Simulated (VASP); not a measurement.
Here is a VASP 6.6.1 calculation.

The input INCAR:

```
SYSTEM = Be3Te4
PREC = Accurate
ENCUT = 600
EDIFF = 1E-6
ISMEAR = 0
SIGMA = 0.2
LREAL = .FALSE.
LASPH = .TRUE.
NELM = 60
ALGO = Normal
ISIF = 3
LWAVE = .FALSE.
LCHARG = .FALSE.
GGA = PE
IBRION = 2
NSW = 80
EDIFFG = -0.025
```

File KPOINTS:

```
Automatic mesh
0
G
  4 4 4
  0 0 0
```

The input POSCAR:

```
Be3Te4
1.0
    5.4588697089     -0.0710821871      0.0023247540
   -0.0710821871      5.4515500369     -0.0060126483
   -2.6913430377     -2.6968310106      5.9084754571
Be Te
3 4
Direct
    0.7776144458      0.2295379365      0.4851744573
    0.2232479822      0.7863364144      0.5205148497
    0.4928427037      0.4992872635     -0.0042459572
    0.9069590271      0.3532688092      0.2506564320
    0.3756112437      0.8779599427      0.2406675280
    0.1001160425      0.0921884590      0.7273473480
    0.6236085550      0.6614211747      0.7798853421
```

Potentials or basis: VASP PAW PBE potentials, release 64 (Be, Te).

The run is started by

```sh
$ cat potpaw_PBE.64/Be/POTCAR potpaw_PBE.64/Te/POTCAR > POTCAR
$ mpirun -np 1 vasp_std > vasp.out
```

Question: What does it give for the space group after relaxing (to 0.1 Å)?

Answer: I-42m (No. 121).

Question: Predict the relaxed volume.

Answer: 24.76 Å³/atom.

Forces on the atoms (eV/Å):
```
Be  -0.009 -0.007 -0.003
Be   0.003  0.006  0.009
Be   0.012  0.009  0.000
Te  -0.009 -0.006  0.017
Te  -0.008  0.015 -0.007
Te  -0.005 -0.009 -0.017
Te   0.016 -0.007  0.000
```

Run time: the PBE cell relaxation behind this (7 atoms in its input) took 35 min (wall time) on one MPI rank of Intel Xeon Platinum 8259CL (Skylake/Cascade Lake). The host was shared with other jobs.
